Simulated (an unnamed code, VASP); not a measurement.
## InP: VASP beside the unnamed code

File POSCAR:

```
InP
1.0
    0.0000000000      2.7725208672      2.7725208672
    2.7725208672      0.0000000000      2.7725208672
    2.7725208672      2.7725208672      0.0000000000
In P
1 1
Direct
    0.0000000000      0.0000000000      0.0000000000
    0.5000000000      0.5000000000      0.5000000000
```

Contents of INCAR.step1:

```
SYSTEM = InP
PREC     = Accurate       ! precision mode
ENCUT    = 520            ! plane-wave cutoff, eV
ISMEAR   = 0              ! smearing method
SIGMA    = 0.05           ! smearing width, eV
LREAL    = .FALSE.        ! projectors in reciprocal space
LASPH    = .TRUE.         ! aspherical terms in the spheres
NELM     = 80             ! most SCF steps
NBANDS   = 16             ! bands
GGA      = PE             ! functional
ALGO     = Normal         ! electronic algorithm
EDIFF    = 1E-4           ! SCF threshold, eV
LWAVE    = .TRUE.         ! write WAVECAR
LCHARG   = .FALSE.        ! write CHGCAR
```

The input INCAR.step2:

```
SYSTEM = InP
PREC     = Accurate       ! precision mode
ENCUT    = 520            ! plane-wave cutoff, eV
EDIFF    = 1E-6           ! SCF threshold, eV
ISMEAR   = 0              ! smearing method
SIGMA    = 0.05           ! smearing width, eV
LREAL    = .FALSE.        ! projectors in reciprocal space
LASPH    = .TRUE.         ! aspherical terms in the spheres
NELM     = 80             ! most SCF steps
ALGO     = Normal         ! electronic algorithm
ISIF     = 2              ! what is computed and relaxed
LWAVE    = .FALSE.        ! write WAVECAR
LCHARG   = .FALSE.        ! write CHGCAR
METAGGA  = R2SCAN         ! meta-GGA
LMIXTAU  = .TRUE.       
NBANDS   = 16             ! bands
ISTART   = 1
```

Contents of KPOINTS:

```
regular mesh
0
G
  14 14 14
  0 0 0
```

Input for the unnamed code:

```yaml
crystal:
  lattice:
    - [0.0, 2.7725208672, 2.7725208672]
    - [2.7725208672, 0.0, 2.7725208672]
    - [2.7725208672, 2.7725208672, 0.0]
  atoms:
    - { symbol: In, position: [0.0, 0.0, 0.0] }
    - { symbol: P, position: [0.5, 0.5, 0.5] }
basis:
  ecutwfc: 500
  ecutrho_ratio: 4
kpoints:
  mp_grid: { grid: [14, 14, 14] }
hamiltonian:
  xc: r2scan
scf:
  occupations: { method: gaussian, width: 0.05 }
output:
  forces: true
  stress: true
  eigenvalues: true
```

Alike in both runs: task single point; functional r2SCAN; k mesh 14 × 14 × 14; occupations gaussian, width 0.05 eV; no spin polarisation.

|  | VASP | unnamed code |
| --- | --- | --- |
| version | VASP 6.6.1 | unnamed code |
| potentials or method | VASP PAW PBE potentials, release 64 (In_d, P) | scalar-relativistic, plane waves, PAW |
| plane-wave cutoff (eV) | 520 | 500 |
| valence electrons in the cell | 18 | 18 |

```csv
,VASP,unnamed code,unnamed code less VASP
gap on the k mesh at the Fermi level (eV),none,none,-
pressure (GPa),-2.1,-2.1,-0.02
```

VASP's potentials were made for PBE, not for r2SCAN. A gap of «none» marks a metal or a gap that the smearing closes.

Run times:

- unnamed code: 6.7 s of wall time on 1 thread of an Intel Xeon at 2.7 GHz, started by `dft run input.yaml --threads 1 --pin off --max-ram 2560MiB --backend cpu --events-out ev --progress --plain --runs-dir out`.

Each time is that of a single run on a host shared with other jobs, which can slow it. A time includes anything else that the run computed. The unnamed code was a development build. These times show the scale of the cost.
